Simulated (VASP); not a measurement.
Wanted: the native input for a VASP 6.6.1 run.

| Property | Result |
| --- | --- |
| Task | G0W0 quasiparticle levels |
| Functional | PBE |
| Potentials or basis | VASP PAW PBE potentials, release 64 (Mg_GW, S_GW) |
| Cutoff | 500 eV |
| k mesh | 4 × 4 × 4 |
| Occupations | gaussian, width 0.01 eV |
| Spin | no spin polarisation |
| Dipole correction | no |
| GW scheme | G0W0 |
| GW iterations | 1 |
| Cutoff of the response function | 150 |
| Frequency points | 96 |
| Empty bands | 194 |
| Further INCAR settings | ALGO = EVGW0; EDIFF = 1e-08; NBANDS = 198 |

Crystal: MgS.

```
CELL_PARAMETERS angstrom
0.00000 2.85522 2.85522
2.85522 0.00000 2.85522
2.85522 2.85522 0.00000
ATOMIC_POSITIONS crystal
Mg 0.00000 0.00000 0.00000
S 0.75000 0.75000 0.75000
```

One way to write it, as run:

POSCAR

```
MgS
1.0
    0.0000000000      2.8552202894      2.8552202894
    2.8552202894      0.0000000000      2.8552202894
    2.8552202894      2.8552202894      0.0000000000
Mg S
1 1
Direct
    0.0000000000      0.0000000000      0.0000000000
    0.7500000000      0.7500000000      0.7500000000
```

INCAR.step1

```
SYSTEM = MgS
PREC     = Accurate       ! precision mode
ENCUT    = 500            ! plane-wave cutoff, eV
EDIFF    = 1E-8           ! SCF threshold, eV
ISMEAR   = 0              ! smearing method
SIGMA    = 0.01           ! smearing width, eV
LREAL    = .FALSE.        ! projectors in reciprocal space
LASPH    = .TRUE.         ! aspherical terms in the spheres
NELM     = 60             ! most SCF steps
ALGO     = Normal         ! electronic algorithm
LWAVE    = .TRUE.         ! write WAVECAR
LCHARG   = .FALSE.        ! write CHGCAR
GGA      = PE             ! functional
```

INCAR.step2

```
SYSTEM = MgS
PREC     = Accurate       ! precision mode
ENCUT    = 500            ! plane-wave cutoff, eV
EDIFF    = 1E-8           ! SCF threshold, eV
ISMEAR   = 0              ! smearing method
SIGMA    = 0.01           ! smearing width, eV
LREAL    = .FALSE.        ! projectors in reciprocal space
LASPH    = .TRUE.         ! aspherical terms in the spheres
NELM     = 1              ! most SCF steps
ALGO     = Exact          ! electronic algorithm
LWAVE    = .TRUE.         ! write WAVECAR
LCHARG   = .FALSE.        ! write CHGCAR
GGA      = PE             ! functional
NBANDS   = 198            ! bands
LOPTICS  = .TRUE.         ! frequency-dependent dielectric function
ISTART   = 1
```

INCAR.step3

```
SYSTEM = MgS
PREC     = Accurate       ! precision mode
ENCUT    = 500            ! plane-wave cutoff, eV
EDIFF    = 1E-8           ! SCF threshold, eV
ISMEAR   = 0              ! smearing method
SIGMA    = 0.01           ! smearing width, eV
LREAL    = .FALSE.        ! projectors in reciprocal space
LASPH    = .TRUE.         ! aspherical terms in the spheres
ALGO     = EVGW0          ! electronic algorithm
LWAVE    = .FALSE.        ! write WAVECAR
LCHARG   = .FALSE.        ! write CHGCAR
GGA      = PE             ! functional
NELMGW   = 1            
NBANDS   = 198            ! bands
ENCUTGW  = 150.0          ! cutoff of the response function
NOMEGA   = 96             ! frequency points
PRECFOCK = Fast         
ISTART   = 1            
NBANDSGW = 12           
OMEGAMAX = 20
```

KPOINTS

```
Automatic mesh
0
G
  4 4 4
  0 0 0
```

Potentials or basis: VASP PAW PBE potentials, release 64 (Mg_GW, S_GW).

Command:

```sh
$ cat potpaw_PBE.64/Mg_GW/POTCAR potpaw_PBE.64/S_GW/POTCAR > POTCAR
$ cp INCAR.step1 INCAR
$ mpirun -np 1 vasp_std > vasp.out
$ cp INCAR.step2 INCAR
$ mpirun -np 1 vasp_std > vasp.out
$ cp INCAR.step3 INCAR
$ mpirun -np 1 vasp_std > vasp.out
```

Results of the run:

```
Quasiparticle gap                                   : 4.98 eV
Least direct quasiparticle gap                      : 4.98 eV
Band gap of the starting levels on the mesh         : 3.33 eV
Least direct gap of the starting levels on the mesh : 3.33 eV
```

Caveat: the k points lie up to 0.48 Å⁻¹ apart; bands, screening cutoff and mesh are small and nothing is extrapolated, so the quasiparticle values aren't converged.

It took 3 min on 1 thread of Intel(R) Xeon(R) Platinum 8375C CPU @ 2.90GHz (Ice Lake) (shared host), peak memory 0.54 GiB.
